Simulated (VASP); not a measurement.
# Si5P3 (Pm-3m) in VASP: further runs

The runs below take Si5P3 through single point, with PBE.

Program: VASP 6.6.1. These are calculated values, not measurements. Logs are shortened: lines on timing, memory, paths and dates and some standing lists are left out, and cuts for length are marked.

**1. The cell of the first run**

It takes space group Pm-3m (No. 221, cubic). The conventional cell has a = 5.006 Å, b = 5.006 Å, c = 5.006 Å, α = 90.00°, β = 90.00°, γ = 90.00°. Within 3.3 Å of Si (site symmetry 4/mmm) lie 2 Si at 2.50 Å and 4 P at 2.50 Å. Si (site symmetry m-3m) has 6 Si at 2.50 Å within 3.3 Å. Within 3.3 Å of Si (site symmetry m-3m) lie 6 P at 2.50 Å. P (site symmetry 4/mmm) has 6 Si at 2.50 Å within 3.3 Å.

The cell was generated, and may not be a known phase.

**2. Single point, PBE**

File INCAR:

```
SYSTEM = Si5P3
PREC     = Accurate       ! precision mode
ENCUT    = 500            ! plane-wave cutoff, eV
EDIFF    = 1E-6           ! SCF threshold, eV
ISMEAR   = 0              ! smearing method
SIGMA    = 0.1            ! smearing width, eV
LREAL    = .FALSE.        ! projectors in reciprocal space
LASPH    = .TRUE.         ! aspherical terms in the spheres
NELM     = 120            ! most SCF steps
ALGO     = Normal         ! electronic algorithm
ISIF     = 2              ! what is computed and relaxed
LWAVE    = .FALSE.        ! write WAVECAR
LCHARG   = .TRUE.         ! write CHGCAR
GGA      = PE             ! functional
LELF     = .TRUE.         ! ELF
LVHAR    = .TRUE.       
NBANDS   = 28             ! bands
GGA_COMPAT= .FALSE.
```

File KPOINTS:

```
regular mesh
0
G
  4 4 4
  0 0 0
```

File POSCAR:

```
Si5P3
1.0
    5.0056219235      0.0000000000      0.0000000000
    0.0000000000      5.0056219235      0.0000000000
    0.0000000000      0.0000000000      5.0056219235
Si P
5 3
Direct
    0.5000000000      0.0000000000      0.0000000000
    0.0000000000      0.5000000000      0.0000000000
    0.0000000000      0.0000000000      0.5000000000
    0.0000000000      0.0000000000      0.0000000000
    0.5000000000      0.5000000000      0.5000000000
    0.0000000000      0.5000000000      0.5000000000
    0.5000000000      0.0000000000      0.5000000000
    0.5000000000      0.5000000000      0.0000000000
```

Potentials or basis: VASP PAW PBE potentials, release 64 (Si, P).

Run with:

```sh
$ cat potpaw_PBE.64/Si/POTCAR potpaw_PBE.64/P/POTCAR > POTCAR
$ mpirun -np 1 vasp_std > vasp.out
```

OUTCAR:

```text
SYSTEM = Si5P3
   PREC = Accurate
   ENCUT = 500
   EDIFF = 1E-6
   ISMEAR = 0
   LREAL = .FALSE.
   LASPH = .TRUE.
   NELM = 120
   ISIF = 2
   GGA = PE

 ion  position               nearest neighbor table
   1  0.500  0.000  0.000-   4 2.50   7 2.50   8 2.50   7 2.50   8 2.50   4 2.50
   2  0.000  0.500  0.000-   4 2.50   6 2.50   8 2.50   6 2.50   4 2.50   8 2.50
   3  0.000  0.000  0.500-   4 2.50   6 2.50   7 2.50   4 2.50   6 2.50   7 2.50
   4  0.000  0.000  0.000-   1 2.50   2 2.50   3 2.50   3 2.50   2 2.50   1 2.50
   5  0.500  0.500  0.500-   6 2.50   7 2.50   8 2.50   8 2.50   7 2.50   6 2.50
   6  0.000  0.500  0.500-   2 2.50   3 2.50   5 2.50   2 2.50   3 2.50   5 2.50
   7  0.500  0.000  0.500-   1 2.50   3 2.50   5 2.50   1 2.50   5 2.50   3 2.50
   8  0.500  0.500  0.000-   1 2.50   2 2.50   5 2.50   5 2.50   1 2.50   2 2.50

  LATTYP: Found a simple cubic cell.
 ALAT       =     5.0056219235

  Lattice vectors:

 A1 = (   5.0056219235,   0.0000000000,   0.0000000000)
 A2 = (   0.0000000000,   5.0056219235,   0.0000000000)
 A3 = (   0.0000000000,   0.0000000000,   5.0056219235)

Analysis of symmetry for initial positions (statically):
=====================================================================
 Subroutine PRICEL returns:
 Original cell was already a primitive cell.

 Routine SETGRP: Setting up the symmetry group for a
 simple cubic supercell.

 Subroutine GETGRP returns: Found 48 space group operations
 (whereof 48 operations were pure point group operations)
 out of a pool of 48 trial point group operations.

The static configuration has the point symmetry O_h .

Analysis of symmetry for dynamics (positions and initial velocities):
=====================================================================
 Subroutine PRICEL returns:
 Original cell was already a primitive cell.

 Routine SETGRP: Setting up the symmetry group for a
 simple cubic supercell.

 Subroutine GETGRP returns: Found 48 space group operations
 (whereof 48 operations were pure point group operations)
 out of a pool of 48 trial point group operations.

The dynamic configuration has the point symmetry O_h .

 Subroutine INISYM returns: Found 48 space group operations
 (whereof 48 operations are pure point group operations),
 and found     1 'primitive' translations

----------------------------------------------------------------------------------------

                                     Primitive cell

  volume of cell :     125.4221

  direct lattice vectors                    reciprocal lattice vectors
     5.005621923  0.000000000  0.000000000     0.199775376  0.000000000  0.000000000
     0.000000000  5.005621923  0.000000000     0.000000000  0.199775376  0.000000000
     0.000000000  0.000000000  5.005621923     0.000000000  0.000000000  0.199775376

  length of vectors
     5.005621923  5.005621923  5.005621923     0.199775376  0.199775376  0.199775376

  position of ions in fractional coordinates (direct lattice)
     0.500000000  0.000000000  0.000000000
     0.000000000  0.500000000  0.000000000
     0.000000000  0.000000000  0.500000000
     0.000000000  0.000000000  0.000000000
     0.500000000  0.500000000  0.500000000
     0.000000000  0.500000000  0.500000000
     0.500000000  0.000000000  0.500000000
     0.500000000  0.500000000  0.000000000

  ion indices of the primitive-cell ions
   primitive index   ion index
                 1           1
                 2           2
                 3           3
                 4           4
                 5           5
                 6           6
                 7           7
                 8           8

----------------------------------------------------------------------------------------

 KPOINTS: regular mesh

Automatic generation of k-mesh.
 Grid dimensions read from file:
 generate k-points for:    4    4    4

 Generating k-lattice:

  Cartesian coordinates                     Fractional coordinates (reciprocal lattice)
     0.049943844  0.000000000  0.000000000     0.250000000  0.000000000  0.000000000
     0.000000000  0.049943844  0.000000000     0.000000000  0.250000000  0.000000000
     0.000000000  0.000000000  0.049943844     0.000000000  0.000000000  0.250000000

  Length of vectors
     0.049943844  0.049943844  0.049943844

  Shift w.r.t. Gamma in fractional coordinates (k-lattice)
     0.000000000  0.000000000  0.000000000

 Subroutine IBZKPT returns following result:
 ===========================================

 Found     10 irreducible k-points:

 Following reciprocal coordinates:
            Coordinates               Weight
  0.000000  0.000000  0.000000      1.000000
  0.250000  0.000000  0.000000      6.000000
  0.500000  0.000000  0.000000      3.000000
  0.250000  0.250000  0.000000     12.000000
  0.500000  0.250000  0.000000     12.000000
  0.500000  0.500000  0.000000      3.000000
  0.250000  0.250000  0.250000      8.000000
  0.500000  0.250000  0.250000     12.000000
  0.500000  0.500000  0.250000      6.000000
  0.500000  0.500000  0.500000      1.000000
   k-points           NKPTS =     10   k-points in BZ     NKDIM =     10   number of bands    NBANDS=     28
   number of dos      NEDOS =    301   number of ions     NIONS =      8
   total plane-waves  NPLWV =  64000
   dimension x,y,z NGX =    40 NGY =   40 NGZ =   40
   dimension x,y,z NGXF=    80 NGYF=   80 NGZF=   80
   ions per type =               5   3
   NGX,Y,Z   is equivalent  to a cutoff of  13.28, 13.28, 13.28 a.u.
   NGXF,Y,Z  is equivalent  to a cutoff of  26.57, 26.57, 26.57 a.u.
 SYSTEM =  Si5P3
   PREC   = accura    normal or accurate (medium, high low for compatibility)
   ISTART =      0    job   : 0-new  1-cont  2-samecut
   ICHARG =      2    charge: 1-file 2-atom 10-const
   ISPIN  =      1    spin polarized calculation?
   LNONCOLLINEAR =      F non collinear calculations
   LSORBIT =      F    spin-orbit coupling
   LASPH  =      T    aspherical Exc in radial PAW
   ENCUT  =  500.0 eV  36.75 Ry    6.06 a.u.   9.13  9.13  9.13*2*pi/ulx,y,z
   NELM   =    120;   NELMIN=  2; NELMDL= -5     # of ELM steps
   EDIFF  = 0.1E-05   stopping-criterion for ELM
   LREAL  =      F    real-space projection
   EDIFFG = 0.1E-04   stopping-criterion for IOM
   NSW    =      0    number of steps for IOM
   IBRION =     -1    ionic relax: 0-MD 1-quasi-New 2-CG
   NFREE  =      0    steps in history (QN), initial steepest desc. (CG)
   ISIF   =      2    stress and relaxation
   ISYM   =      2    0-nonsym 1-usesym 2-fastsym
   POTIM  = 0.5000    time-step for ionic-motion
   TEBEG  =    0.0;   TEEND  =   0.0 temperature during run
   PSTRESS=    0.0 pullay stress
   NELECT =      35.0000    total number of electrons
   NUPDOWN=      -1.0000    fix difference up-down
   EMIN   =  10.00;   EMAX   =-10.00  energy-range for DOS
   EFERMI =   0.00;   METHOD = LEGACY
   ISMEAR =     0;   SIGMA  =   0.10  broadening in eV -4-tet -1-fermi 0-gaus
   EFERMI_NEDOS =   21; number of points for ismear=-14 and -15
   IALGO  =     38    algorithm
   IMIX   =      4    mixing-type and parameters
     AMIX     =   0.40;   BMIX     =  1.00
     AMIX_MAG =   1.60;   BMIX_MAG =  1.00
  volume/ion in A,a.u.               =      15.68       105.80
  Fermi-wavevector in a.u.,A,eV,Ry     =   1.069809  2.021645 15.571741  1.144491
  Thomas-Fermi vector in A             =   2.205499
   LORBIT       =      0    0 simple, 1 ext, 2 COOP (PROOUT), +10 PAW based schemes
   GGA     = PE    functional components
   LHFCALC =     F    Hartree Fock is set to
   AEXX    =    0.0000 exact exchange contribution
   IVDW    =     0    specifies the selected vdW correction
   LEPSILON=     F    determine dielectric tensor
   LRPA    =     F    only Hartree local field effects (RPA)
 non-spin polarized calculation
 Gauss-broadening in eV      SIGMA  =   0.10
  energy-cutoff  :      500.00
  volume of cell :      125.42
 maximum number of plane-waves:      3218
 NGX is ok and might be reduce to    40

 number of electron      34.9999999 magnetization

 Free energy of the ion-electron system (eV)
  ---------------------------------------------------
  ext. energy  EPLUGINS =         0.00000000
  ---------------------------------------------------
  free energy    TOTEN  =       -42.28387381 eV

  energy without entropy =      -42.26271943  energy(sigma->0) =      -42.27329662

 E-fermi :   8.5117     XC(G=0): -10.8126

 val. band max:        8.4570818190   @ k =   0.5000   0.2500   0.0000
 cond. band min:       8.5539792316   @ k =   0.5000   0.2500   0.2500
 fundamental gap:      0.0968974126
 Fermi energy:         8.5117047530

 k-point     1 :       0.0000    0.0000    0.0000
  band No.  band energies     occupation
      1      -5.8409      2.00000
      2      -2.0824      2.00000
      3      -2.0824      2.00000
      4      -0.4648      2.00000
      5       1.3892      2.00000
      6       1.3892      2.00000
[... 20 lines left out ...]
     27      15.4408      0.00000
     28      15.4408      0.00000

 k-point     2 :       0.2500    0.0000    0.0000
  band No.  band energies     occupation
      1      -5.5102      2.00000
      2      -3.0176      2.00000
      3      -1.8621      2.00000
      4      -0.5595      2.00000
      5       1.7004      2.00000
      6       1.7004      2.00000
[... 20 lines left out ...]
     27      14.9581      0.00000
     28      14.9599      0.00000

 k-point     3 :       0.5000    0.0000    0.0000
  band No.  band energies     occupation
      1      -4.7212      2.00000
      2      -4.2937      2.00000
      3      -1.5617      2.00000
      4      -0.1137      2.00000
      5       1.0008      2.00000
      6       1.1834      2.00000
[... 182 lines left out ...]
      3      -3.2079      2.00000
      4      -1.8291      2.00000
      5       0.0045      2.00000
      6       0.0397      2.00000
[... 20 lines left out ...]
     27      12.4721      0.00000
     28      13.4151      0.00000

 k-point    10 :       0.5000    0.5000    0.5000
  band No.  band energies     occupation
      1      -2.8083      2.00000
      2      -2.8083      2.00000
      3      -2.8083      2.00000
      4      -0.9734      2.00000
      5      -0.9512      2.00000
      6      -0.9512      2.00000
[... 20 lines left out ...]
     27      10.8881      0.00000
     28      12.2337      0.00000

------------------------ aborting loop because EDIFF is reached ----------------------------------------

  FORCE on cell =-STRESS in cart. coord.  units (eV):
  Direction    XX          YY          ZZ          XY          YZ          ZX
  --------------------------------------------------------------------------------------
  -------------------------------------------------------------------------------------
  Total       -0.6719823     -0.6719823     -0.6719823      0.0000000      0.0000000     -0.0000000
  in kB       -8.5840903     -8.5840903     -8.5840903      0.0000000      0.0000000     -0.0000000
  external PRESSURE =      -8.5840903 kB  Pullay stress =       0.0000000 kB

 VOLUME and BASIS-vectors are now :
 -----------------------------------------------------------------------------
  energy-cutoff  :      500.00
  volume of cell :      125.42
      direct lattice vectors                 reciprocal lattice vectors
     5.005621923  0.000000000  0.000000000     0.199775376  0.000000000  0.000000000
     0.000000000  5.005621923  0.000000000     0.000000000  0.199775376  0.000000000
     0.000000000  0.000000000  5.005621923     0.000000000  0.000000000  0.199775376

 POSITION                                       TOTAL-FORCE (eV/Angst)
 -----------------------------------------------------------------------------------
      2.50281      0.00000      0.00000         0.000000      0.000000      0.000000
      0.00000      2.50281      0.00000         0.000000      0.000000      0.000000
      0.00000      0.00000      2.50281         0.000000      0.000000      0.000000
      0.00000      0.00000      0.00000         0.000000      0.000000      0.000000
      2.50281      2.50281      2.50281         0.000000      0.000000      0.000000
      0.00000      2.50281      2.50281         0.000000      0.000000      0.000000
      2.50281      0.00000      2.50281         0.000000      0.000000      0.000000
      2.50281      2.50281      0.00000         0.000000      0.000000      0.000000
 -----------------------------------------------------------------------------------
    total drift:                                0.000000      0.000000     -0.000000

  FREE ENERGIE OF THE ION-ELECTRON SYSTEM (eV)
  ---------------------------------------------------
  free  energy   TOTEN  =       -42.2838738066 eV

  energy  without entropy=      -42.2627194256  energy(sigma->0) =      -42.27329662
```

It took 24 s on 1 thread of Intel Xeon 8481C, shared host; peak memory 0.24 GiB.

Results:

- Free energy: -42.2839 eV
- Pressure: -0.9 GPa
- Band gap on the k mesh: zero (an odd number of electrons rules out a gap without spin polarisation)

Levels at points of the mesh, in eV from the Fermi level:
```
           k point  band 13  band 14  band 15  band 16  band 17  band 18  band 19  band 20  band 21  band 22
(0.00, 0.00, 0.00)    -3.86    -3.39    -3.39    -3.39    -0.39    -0.39    -0.39     1.53     1.53     1.53
(0.50, 0.00, 0.00)    -2.73    -2.73    -2.15    -2.15    -1.28    -1.11     1.48     2.38     2.57     2.80
(0.50, 0.50, 0.00)    -1.42    -1.38    -0.82    -0.82     0.52     0.74     0.74     0.86     2.25     2.26
(0.50, 0.50, 0.50)    -0.87     0.28     0.28     0.28     0.94     0.94     0.95     0.95     0.95     1.01
```

Caveat: an odd number of electrons without spin polarisation forces a metal; a magnetic or distorted state may lie lower.

[end of part 1 of 2]

The gap in the log of VASP goes by the Fermi energy; the results here count the filled bands.